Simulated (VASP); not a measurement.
MgF2:

```
Mg F
1.0
     4.64398    0.00000    0.00000
     0.00000    4.73495    0.00000
     0.00000    0.00000    3.09233
Mg F
2 4
Direct
  0.50000 0.50000 0.50000
  0.00000 0.00000 0.00000
  0.78583 0.17982 0.50000
  0.21417 0.82018 0.50000
  0.28583 0.32018 0.00000
  0.71417 0.67982 0.00000
```

| Quantity | Value |
| --- | --- |
| Program | VASP 6.6.1 |
| Task | relaxation of cell and atoms |
| Functional | PBE |
| Potentials or basis | VASP PAW PBE potentials, release 64 (Mg, F) |
| Cutoff | 600 eV |
| k mesh | 6 × 6 × 8 |
| Occupations | gaussian, width 0.02 eV |
| Spin | no spin polarisation |

At the start: pressure -1.0 GPa; volume 11.33 Å³/atom.

Q: Where does the relaxation end?

A: Over 12 steps the energy falls by 2.8 meV/atom and the volume is 11.25 Å³/atom (-0.7 %); space group P4_2/mnm (No. 136, to 0.05 Å).

Step by step:
```csv
step,energy change (eV),largest force (eV/Å),pressure (GPa),volume (Å³)
1,0.0000,0.0812,-1.03,68.00
2,-0.0034,0.0625,0.02,67.28
3,-0.0035,0.0610,0.17,67.17
4,-0.0044,0.0587,0.15,67.19
5,-0.0068,0.0520,0.13,67.26
6,-0.0107,0.0398,0.05,67.38
7,-0.0151,0.0200,-0.18,67.62
8,-0.0156,0.0149,-0.31,67.74
9,-0.0164,0.0161,0.33,67.30
10,-0.0165,0.0155,0.18,67.41
11,-0.0167,0.0053,-0.03,67.56
12,-0.0167,0.0014,0.01,67.53
```

Final structure:
```
CELL_PARAMETERS angstrom
4.67862 0.00000 0.00000
0.00000 4.68330 0.00000
0.00000 0.00000 3.08194
ATOMIC_POSITIONS crystal
Mg 0.50000 0.50000 0.50000
Mg 0.00000 0.00000 0.00000
F 0.80320 0.19654 0.50000
F 0.19680 0.80347 0.50000
F 0.30320 0.30347 0.00000
F 0.69680 0.69654 0.00000
```

Timing: the PBE cell relaxation behind this (6 atoms in its input) took 7.4 min of wall time on one MPI rank of AMD EPYC 9R45 (Zen 5). The command was `mpirun -np 1 vasp_std > vasp.out`. The host was shared with other jobs.
